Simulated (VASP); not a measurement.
B3Pd:

```xyz
4
Lattice="3.3114 0.0000 0.0000 0.0000 3.3114 0.0000 0.0000 0.0000 3.3114" Properties=species:S:1:pos:R:3 pbc="T T T"
B     0.0000    1.6557    1.6557
B     1.6557    0.0000    1.6557
B     1.6557    1.6557    0.0000
Pd    0.0000    0.0000    0.0000
```

The cell was generated, and may not be a known phase.

| Property | Result |
| --- | --- |
| Program | VASP 6.6.1 |
| Task | relaxation of cell and atoms |
| Functional | PBE |
| Potentials or basis | VASP PAW PBE potentials, release 64 (B, Pd) |
| Cutoff | 500 eV |
| k mesh | 6 × 6 × 6 |
| Occupations | gaussian, width 0.2 eV |
| Spin | no spin polarisation |

At the start: pressure -5.0 GPa; volume 9.08 Å³/atom.

Problem. Where does the relaxation end?

Solution. Over 3 steps the energy falls by 3.6 meV/atom and the volume is 8.85 Å³/atom (-2.5 %); space group Pm-3m (No. 221, to 0.1 Å) before and after.

The path:
| step | energy change (eV) | largest force (eV/Å) | pressure (GPa) | volume (Å³) |
| --- | --- | --- | --- | --- |
| 1 | 0.0000 | 0.0000 | -5.02 | 36.31 |
| 2 | -0.0084 | 0.0000 | 3.51 | 34.84 |
| 3 | -0.0145 | 0.0000 | 0.00 | 35.41 |

Final structure:
```
B Pd
1.0
     3.28368    0.00000    0.00000
     0.00000    3.28368    0.00000
     0.00000    0.00000    3.28368
B Pd
3 1
Direct
  0.00000 0.50000 0.50000
  0.50000 0.00000 0.50000
  0.50000 0.50000 0.00000
  0.00000 0.00000 0.00000
```

Caveat: an odd number of electrons without spin polarisation forces a metal; a magnetic or distorted state may lie lower.

Time and hardware: the PBE cell relaxation behind this (4 atoms in its input) took 28 s (wall time) on one MPI rank of Intel Xeon 8259CL. The command was `mpirun -np 1 vasp_std > vasp.out`. The host was shared with other jobs.
